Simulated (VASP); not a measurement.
# Ga16As16H (a cell with a defect) in VASP: single point with PBE

Aim: the single point of Ga16As16H (a cell with a defect) with PBE.

Program: VASP 6.6.1. These are calculated values, not measurements. Logs are shortened: lines on timing, memory, paths and dates and some standing lists are left out, and cuts for length are marked.

**1. The cell of the first run**

The cell holds a defect, 33 atoms: a = 9.812 Å, b = 9.812 Å, c = 9.812 Å, α = 109.47°, β = 109.47°, γ = 109.47°.

**2. Single point, PBE**

File INCAR:

```
PREC     = Accurate       # precision mode
ENCUT    = 400            # plane-wave cutoff, eV
EDIFF    = 1E-6           # SCF threshold, eV
ISMEAR   = -1             # smearing method
SIGMA    = 0.01           # smearing width, eV
LREAL    = Auto         
LASPH    = T              # aspherical terms in the spheres
NELM     = 120            # most SCF steps
ALGO     = Normal         # electronic algorithm
ISIF     = 2              # what is computed and relaxed
LWAVE    = F              # write WAVECAR
LCHARG   = T              # write CHGCAR
GGA      = PE             # functional
LELF     = T              # ELF
LVHAR    = T            
NBANDS   = 166            # bands
NELECT   = 288.0        
GGA_COMPAT= F
```

File KPOINTS:

```
regular mesh
0
Gamma
  1 1 1
```

File POSCAR:

```
Ga16As16H
1.0
   -5.6649742000      5.6649742000     -5.6649742000
    5.6649742000      5.6649742000      5.6649742000
    5.6649742000     -5.6649742000     -5.6649742000
Ga As H
16 16 1
Direct
    0.0076741674      0.0058424179      0.0048402546
    0.0015481598      0.2513588479      0.7433407892
    0.0015186794      0.4935531263      0.5008368875
    0.0077001279      0.7553830867      0.2557359327
    0.2458936615     -0.0066964693      0.7452868863
    0.2440324207      0.2513812570      0.5008980159
    0.2460911558      0.4957509573      0.2432936314
    0.2485630757      0.7518823223      0.0017195164
    0.5054339206      0.0057972372      0.5070371035
    0.5056684923      0.2573837571      0.2556777523
    0.5024194707      0.4979559555      0.0017889606
    0.5022907378      0.7518737857      0.7479243523
    0.6671574733     -0.0830815435      0.1664713261
    0.7563424489      0.2574221082      0.0049724182
    0.7438656727      0.4956900264      0.7454128797
    0.7563633380      0.7553090049      0.5071393588
    0.0081042951      0.0099220915      0.7580332716
   -0.0163934046      0.2332716632      0.4829380855
    0.0080703671      0.5084262709      0.2594579138
   -0.0019797912      0.7523649586      0.0021071641
    0.2586548851      0.0099308933      0.5075057051
    0.2586881254      0.2577210634      0.2593044760
    0.2546454382      0.5041107087      0.0012928626
    0.2544618958      0.7514469098      0.7538775027
    0.4980958556      0.0097039992      0.2594708724
    0.5025933728      0.2474525141      0.0019241002
    0.5019036418      0.5040820103      0.7539860387
    0.5027674880      0.7523620882      0.4974252937
    0.7600669708      0.0097355258     -0.0026317300
    0.7599433719      0.2576611458      0.7579613741
    0.7601135817      0.5083161074      0.5074251751
    0.7600603527      0.7479820289      0.2594857856
    0.4968750429      0.7468132018     -0.0040420487
```

Potentials or basis: VASP PAW PBE potentials, release 64 (Ga_d, As, H).

The run is started by

```
cat potpaw_PBE.64/Ga_d/POTCAR potpaw_PBE.64/As/POTCAR potpaw_PBE.64/H/POTCAR > POTCAR
mpirun -np 1 vasp_gam > vasp.out
```

OUTCAR:

```text
PREC = Accurate
   ENCUT = 400
   EDIFF = 1E-6
   ISMEAR = -1
   LREAL = Auto
   LASPH = T
   NELM = 120
   ISIF = 2
   GGA = PE
   NELECT = 288.0

 ion  position               nearest neighbor table
   1  0.008  0.006  0.005-  29 2.42  17 2.44  20 2.45  22 2.48
   2  0.002  0.251  0.743-  17 2.44  30 2.44  18 2.44  23 2.50
   3  0.002  0.494  0.501-  31 2.44  19 2.44  18 2.44  24 2.50
   4  0.008  0.755  0.256-  32 2.42  19 2.44  20 2.45  21 2.48
   5  0.246  0.993  0.745-  24 2.43  17 2.43  21 2.43  26 2.51
   6  0.244  0.251  0.501-  21 2.44  22 2.44  18 2.44  27 2.50
[... 9 lines left out ...]
  16  0.756  0.755  0.507-  32 2.42  31 2.44  28 2.45  17 2.48
  17  0.008  0.010  0.758-   5 2.43   1 2.44   2 2.44  16 2.48
  18  0.984  0.233  0.483-   3 2.44   2 2.44   6 2.44
  19  0.008  0.508  0.259-   7 2.43   4 2.44   3 2.44  14 2.48
  20  0.998  0.752  0.002-   1 2.45   4 2.45   8 2.46  15 2.51
  21  0.259  0.010  0.508-   5 2.43   9 2.44   6 2.44   4 2.48
  22  0.259  0.258  0.259-   7 2.43  10 2.44   6 2.44   1 2.48
  23  0.255  0.504  0.001-   7 2.43   8 2.45  11 2.45   2 2.50
  24  0.254  0.751  0.754-   5 2.43   8 2.45  12 2.45   3 2.50
  25  0.498  0.010  0.259-   9 2.42  10 2.42  13 2.42   8 2.50
  26  0.503  0.247  0.002-  14 2.45  10 2.45  11 2.46   5 2.51
  27  0.502  0.504  0.754-  15 2.43  11 2.45  12 2.45   6 2.50
  28  0.503  0.752  0.497-   9 2.45  16 2.45  12 2.46   7 2.51
  29  0.760  0.010  0.997-  14 2.42   1 2.42  13 2.42  12 2.50
  30  0.760  0.258  0.758-  15 2.43  14 2.44   2 2.44   9 2.48
  31  0.760  0.508  0.507-  15 2.43  16 2.44   3 2.44  10 2.48
  32  0.760  0.748  0.259-   4 2.42  16 2.42  13 2.42  11 2.50
  33  0.497  0.747  0.996-  13 1.67

  LATTYP: Found a body centered cubic cell.
 ALAT       =    11.3299484000

  Lattice vectors:

 A1 = (  -5.6649742000,   5.6649742000,  -5.6649742000)
 A2 = (   5.6649742000,   5.6649742000,   5.6649742000)
 A3 = (   5.6649742000,  -5.6649742000,  -5.6649742000)

Analysis of symmetry for initial positions (statically):
=====================================================================
 Subroutine PRICEL returns:
 Original cell was already a primitive cell.

 Routine SETGRP: Setting up the symmetry group for a
 body centered cubic supercell.

 Subroutine GETGRP returns: Found  1 space group operations
 (whereof  1 operations were pure point group operations)
 out of a pool of 48 trial point group operations.

The static configuration has the point symmetry C_1 .

Analysis of symmetry for dynamics (positions and initial velocities):
=====================================================================
 Subroutine PRICEL returns:
 Original cell was already a primitive cell.

 Routine SETGRP: Setting up the symmetry group for a
 body centered cubic supercell.

 Subroutine GETGRP returns: Found  1 space group operations
 (whereof  1 operations were pure point group operations)
 out of a pool of 48 trial point group operations.

The dynamic configuration has the point symmetry C_1 .

 Subroutine INISYM returns: Found  1 space group operations
 (whereof  1 operations are pure point group operations),
 and found     1 'primitive' translations

----------------------------------------------------------------------------------------

                                     Primitive cell

  volume of cell :     727.1999

  direct lattice vectors                    reciprocal lattice vectors
    -5.664974200  5.664974200 -5.664974200     0.000000000  0.088261655 -0.088261655
     5.664974200  5.664974200  5.664974200     0.088261655  0.088261655  0.000000000
     5.664974200 -5.664974200 -5.664974200     0.088261655  0.000000000 -0.088261655

  length of vectors
     9.812023138  9.812023138  9.812023138     0.124820830  0.124820830  0.124820830

  position of ions in fractional coordinates (direct lattice)
     0.007674167  0.005842418  0.004840255
     0.001548160  0.251358848  0.743340789
     0.001518679  0.493553126  0.500836888
     0.007700128  0.755383087  0.255735933
     0.245893661  0.993303531  0.745286886
     0.244032421  0.251381257  0.500898016
[... 25 lines left out ...]
     0.760060353  0.747982029  0.259485786
     0.496875043  0.746813202  0.995957951

  ion indices of the primitive-cell ions
   primitive index   ion index
                 1           1
                 2           2
                 3           3
                 4           4
                 5           5
                 6           6
[... 25 lines left out ...]
                32          32
                33          33

----------------------------------------------------------------------------------------

 KPOINTS: regular mesh

Automatic generation of k-mesh.
 Grid dimensions read from file:
 generate k-points for:    1    1    1

 Generating k-lattice:

  Cartesian coordinates                     Fractional coordinates (reciprocal lattice)
     0.000000000  0.088261655 -0.088261655     1.000000000  0.000000000  0.000000000
     0.088261655  0.088261655  0.000000000     0.000000000  1.000000000  0.000000000
     0.088261655  0.000000000 -0.088261655     0.000000000  0.000000000  1.000000000

  Length of vectors
     0.124820830  0.124820830  0.124820830

  Shift w.r.t. Gamma in fractional coordinates (k-lattice)
     0.000000000  0.000000000  0.000000000

 Subroutine IBZKPT returns following result:
 ===========================================

 Found      1 irreducible k-points:

 Following reciprocal coordinates:
            Coordinates               Weight
  0.000000  0.000000  0.000000      1.000000
   k-points           NKPTS =      1   k-points in BZ     NKDIM =      1   number of bands    NBANDS=    166
   number of dos      NEDOS =    301   number of ions     NIONS =     33
   total plane-waves  NPLWV = 262144
   dimension x,y,z NGX =    64 NGY =   64 NGZ =   64
   dimension x,y,z NGXF=   128 NGYF=  128 NGZF=  128
   ions per type =              16  16   1
   NGX,Y,Z   is equivalent  to a cutoff of  10.84, 10.84, 10.84 a.u.
   NGXF,Y,Z  is equivalent  to a cutoff of  21.69, 21.69, 21.69 a.u.
 SYSTEM =  unknown system
   PREC   = accura    normal or accurate (medium, high low for compatibility)
   ISTART =      0    job   : 0-new  1-cont  2-samecut
   ICHARG =      2    charge: 1-file 2-atom 10-const
   ISPIN  =      1    spin polarized calculation?
   LNONCOLLINEAR =      F non collinear calculations
   LSORBIT =      F    spin-orbit coupling
   LASPH  =      T    aspherical Exc in radial PAW
   ENCUT  =  400.0 eV  29.40 Ry    5.42 a.u.  16.00 16.00 16.00*2*pi/ulx,y,z
   NELM   =    120;   NELMIN=  2; NELMDL= -5     # of ELM steps
   EDIFF  = 0.1E-05   stopping-criterion for ELM
   LREAL  =      T    real-space projection
   EDIFFG = 0.1E-04   stopping-criterion for IOM
   NSW    =      0    number of steps for IOM
   IBRION =     -1    ionic relax: 0-MD 1-quasi-New 2-CG
   NFREE  =      0    steps in history (QN), initial steepest desc. (CG)
   ISIF   =      2    stress and relaxation
   ISYM   =      2    0-nonsym 1-usesym 2-fastsym
   POTIM  = 0.5000    time-step for ionic-motion
   TEBEG  =    0.0;   TEEND  =   0.0 temperature during run
   PSTRESS=    0.0 pullay stress
   NELECT =     288.0000    total number of electrons
   NUPDOWN=      -1.0000    fix difference up-down
   EMIN   =  10.00;   EMAX   =-10.00  energy-range for DOS
   EFERMI =   0.00;   METHOD = LEGACY
   ISMEAR =    -1;   SIGMA  =   0.01  broadening in eV -4-tet -1-fermi 0-gaus
   EFERMI_NEDOS =   21; number of points for ismear=-14 and -15
   IALGO  =     38    algorithm
   IMIX   =      4    mixing-type and parameters
     AMIX     =   0.40;   BMIX     =  1.00
     AMIX_MAG =   1.60;   BMIX_MAG =  1.00
  volume/ion in A,a.u.               =      22.04       148.71
  Fermi-wavevector in a.u.,A,eV,Ry     =   1.202230  2.271886 19.665290  1.445358
  Thomas-Fermi vector in A             =   2.338018
   LORBIT       =      0    0 simple, 1 ext, 2 COOP (PROOUT), +10 PAW based schemes
   GGA     = PE    functional components
   LHFCALC =     F    Hartree Fock is set to
   AEXX    =    0.0000 exact exchange contribution
   IVDW    =     0    specifies the selected vdW correction
   LEPSILON=     F    determine dielectric tensor
   LRPA    =     F    only Hartree local field effects (RPA)
 non-spin polarized calculation
  energy-cutoff  :      400.00
  volume of cell :      727.20
 maximum number of plane-waves:      6558
 NGX is ok and might be reduce to    64
   NGX = 31   NGY = 31   NGZ = 31

 number of electron     288.0000028 magnetization

 Free energy of the ion-electron system (eV)
  ---------------------------------------------------
  ext. energy  EPLUGINS =         0.00000000
  ---------------------------------------------------
  free energy    TOTEN  =      -133.69941087 eV

  energy without entropy =     -133.69940258  energy(sigma->0) =     -133.69940673

 E-fermi :   3.9578     XC(G=0):  -9.5486

 val. band max:        3.8418905264   @ k =   0.0000   0.0000   0.0000
 cond. band min:       4.0677919106   @ k =   0.0000   0.0000   0.0000
 fundamental gap:      0.2259013843
 Fermi energy:         3.9578478174

 k-point     1 :       0.0000    0.0000    0.0000
  band No.  band energies     occupation
      1     -11.0632      2.00000
      2     -11.0632      2.00000
      3     -11.0509      2.00000
      4     -11.0477      2.00000
      5     -11.0372      2.00000
      6     -11.0369      2.00000
[... 148 lines left out ...]
    155       6.4579      0.00000
    156       6.5965      0.00000
 [bands above 156 left out]

------------------------ aborting loop because EDIFF is reached ----------------------------------------

  FORCE on cell =-STRESS in cart. coord.  units (eV):
  Direction    XX          YY          ZZ          XY          YZ          ZX
  --------------------------------------------------------------------------------------
  -------------------------------------------------------------------------------------
  Total        5.9145693      5.9213600      5.8978582     -5.3458045      5.4063464      5.3963912
  in kB       13.0310649     13.0460263     12.9942467    -11.7779540     11.9113407     11.8894074
  external PRESSURE =      13.0237793 kB  Pullay stress =       0.0000000 kB

 VOLUME and BASIS-vectors are now :
 -----------------------------------------------------------------------------
  energy-cutoff  :      400.00
  volume of cell :      727.20
      direct lattice vectors                 reciprocal lattice vectors
    -5.664974200  5.664974200 -5.664974200     0.000000000  0.088261655 -0.088261655
     5.664974200  5.664974200  5.664974200     0.088261655  0.088261655  0.000000000
     5.664974200 -5.664974200 -5.664974200     0.088261655  0.000000000 -0.088261655

 POSITION                                       TOTAL-FORCE (eV/Angst)
 -----------------------------------------------------------------------------------
      0.01704      0.04915     -0.03780         0.004697      0.003785     -0.001534
      5.62618     -2.77829     -2.79584         0.002850     -0.001453     -0.000178
      5.62459     -0.03266     -0.04987         0.004010      0.003177     -0.000821
      5.68434      2.87411      2.78687         0.002573      0.002969      0.000236
      8.45609      2.79799      0.01203         0.004550      0.004106      0.001192
      2.87921     -0.03107     -2.79594        -0.002292      0.000919      0.001905
[... 25 lines left out ...]
      1.40156      7.07304     -1.53840        -0.009547     -0.007473      0.004206
      7.05797      1.40339     -4.22618         0.018156      0.013497     -0.021436
 -----------------------------------------------------------------------------------
    total drift:                               -0.024904     -0.015145      0.018357

  FREE ENERGIE OF THE ION-ELECTRON SYSTEM (eV)
  ---------------------------------------------------
  free  energy   TOTEN  =      -133.6994108706 eV

  energy  without entropy=     -133.6994025815  energy(sigma->0) =     -133.69940673
```

It took 3.5 min on 1 thread of Intel Xeon 8481C, shared host; peak memory 0.59 GiB.

What came out:

| Item | Value |
| --- | --- |
| Free energy | -133.6994 eV |
| Largest force | 0.031 eV/Å |

Forces on the atoms (eV/Å):
```
Ga   0.005  0.004 -0.002
Ga   0.003 -0.001  0.000
Ga   0.004  0.003 -0.001
Ga   0.003  0.003  0.000
Ga   0.005  0.004  0.001
Ga  -0.002  0.001  0.002
Ga   0.001  0.003  0.002
Ga  -0.002  0.000  0.000
Ga   0.004  0.004 -0.002
Ga  -0.003  0.001  0.001
Ga   0.007  0.007  0.006
Ga   0.000 -0.003 -0.002
Ga  -0.008 -0.009  0.011
Ga   0.003 -0.001  0.000
Ga   0.002  0.002 -0.001
Ga   0.002  0.003 -0.001
As  -0.005 -0.005  0.001
As  -0.017 -0.009  0.012
As   0.000 -0.001 -0.001
As  -0.002 -0.001 -0.002
As  -0.010 -0.001  0.002
As   0.005 -0.009 -0.004
As   0.005  0.002  0.006
As  -0.004 -0.004  0.001
As  -0.006  0.000  0.005
As  -0.002 -0.003 -0.014
As   0.006  0.002  0.008
As  -0.002 -0.006 -0.001
As   0.004 -0.005 -0.005
As  -0.006  0.005 -0.005
As   0.000  0.007 -0.001
As  -0.010 -0.007  0.004
H    0.018  0.013 -0.021
```

Levels at points of the mesh, in eV from the Fermi level:
| k point | band 142 | band 143 | band 144 | band 145 | band 146 | band 147 |
| --- | --- | --- | --- | --- | --- | --- |
| (0.00, 0.00, 0.00) | -0.82 | -0.12 | -0.12 | 0.11 | 0.58 | 1.50 |

Caveat: the k points lie up to 0.78 Å⁻¹ apart; the cell carries a net charge on a neutralising background, which shifts energy and pressure; the cell is charged against a uniform background, so pressure and absolute levels hang on convention.
